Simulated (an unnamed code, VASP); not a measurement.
## FeO in VASP and in the unnamed code

```
CELL_PARAMETERS angstrom
1.49829 0.86504 2.48552
-1.49829 0.86504 2.48552
0.00000 -1.73008 2.48552
ATOMIC_POSITIONS crystal
Fe 0.00000 0.00000 0.00000
O 0.50000 0.50000 0.50000
```

Alike in both runs: task single point; functional LDA; k mesh 9 × 9 × 9; occupations fermi-dirac, width 0.05 eV; collinear spin.

|  | VASP | unnamed code |
| --- | --- | --- |
| version | VASP 6.6.1 | unnamed code |
| potentials or method | VASP PAW LDA potentials, release 64 (Fe_sv, O_h) | unnamed-code PAW |
| plane-wave cutoff (eV) | 1340 | 420 |
| valence electrons in the cell | 22 | 22 |

|  | VASP | unnamed code | unnamed code less VASP |
| --- | --- | --- | --- |
| gap on the k mesh at the Fermi level (eV) | none | none | - |
| pressure (GPa) | -11.0 | -9.8 | +1.22 |
| traceless stress, the component that is largest in VASP (GPa) | -0.75 | -0.76 | -0.007 |
| net moment per atom (μB) | 1.97 | 1.99 | +0.028 |
| size of the moment on the site where the two differ most (μB) | 0.24 | 0.34 | +0.105 |

LDA's correlation is that of Perdew and Zunger in VASP and of Perdew and Wang (1992) in the unnamed code. Site moments also hang on the region over which each program counts them. A gap of «none» marks a metal or a gap that the smearing closes.

How long it took:

- unnamed code: 4.3 s of wall time on 1 thread of an Intel Xeon at 2.3 GHz, started by `dft run input.yaml --threads 1 --pin off --max-ram 3584MiB --backend cpu --events-out ev --progress --plain --runs-dir out`.

Each time is that of a single run on a host shared with other jobs, which can slow it. A time includes anything else that the run computed. The unnamed code was a development build. These times show the scale of the cost.
